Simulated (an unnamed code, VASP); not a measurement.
One calculation of ZnO, two programs

INCAR

```
SYSTEM = ZnO
PREC     = Accurate       ! precision mode
ENCUT    = 600            ! plane-wave cutoff, eV
EDIFF    = 1E-6           ! SCF threshold, eV
ISMEAR   = 0              ! smearing method
SIGMA    = 0.05           ! smearing width, eV
LREAL    = .False.        ! projectors in reciprocal space
LASPH    = .True.         ! aspherical terms in the spheres
NELM     = 120            ! most SCF steps
ALGO     = Normal         ! electronic algorithm
ISIF     = 2              ! what is computed and relaxed
LWAVE    = .False.        ! write WAVECAR
LCHARG   = .False.        ! write CHGCAR
GGA      = PS             ! functional
NBANDS   = 16             ! bands
GGA_COMPAT= .False.
```

The input KPOINTS:

```
regular mesh
0
Gamma
  14 14 14
  0 0 0
```

File POSCAR:

```
ZnO
1.0
    0.0000000000      2.2595606207      2.2595606207
    2.2595606207      0.0000000000      2.2595606207
    2.2595606207      2.2595606207      0.0000000000
Zn O
1 1
Direct
    0.0000000000      0.0000000000      0.0000000000
    0.5000000000      0.5000000000      0.5000000000
```

Input for the unnamed code:

```yaml
crystal:
  lattice:
    - [0.0, 2.2595606207, 2.2595606207]
    - [2.2595606207, 0.0, 2.2595606207]
    - [2.2595606207, 2.2595606207, 0.0]
  atoms:
    - { symbol: Zn, position: [0.0, 0.0, 0.0] }
    - { symbol: O, position: [0.5, 0.5, 0.5] }
basis:
  ecutwfc: 420
kpoints:
  mp_grid: { grid: [14, 14, 14] }
hamiltonian:
  xc: pbesol
scf:
  occupations: { method: gaussian, width: 0.05 }
output:
  forces: true
  stress: true
  eigenvalues: true
```

Alike in both runs: task single point; functional PBEsol; k mesh 14 × 14 × 14; occupations gaussian, width 0.05 eV; no spin polarisation.

```csv
,VASP,unnamed code
version,VASP 6.6.1,unnamed code
potentials or method,"VASP PAW PBE potentials, release 64 (Zn, O), cutoff 600 eV","scalar-relativistic, plane waves, PAW"
valence electrons in the cell,18,18
```

```tsv
	VASP	unnamed code	unnamed code less VASP
gap on the k mesh at the Fermi level (eV)	0.13	0.15	+0.025
least direct gap on the mesh (eV)	0.99	1.01	+0.022
pressure (GPa)	-21.6	-21.9	-0.32
```

VASP's potentials were made for PBE, not for PBEsol.

Run times:

- unnamed code: 4.1 s of wall time on 1 thread (processor not recorded), started by `dft run input.yaml --threads 1 --pin off --max-ram 1331MiB --backend cpu --events-out ev --progress --plain --runs-dir out`.

Each run was timed once on a shared host, so it is rough. A run may also have computed things that aren't shown. The unnamed code was a development build.
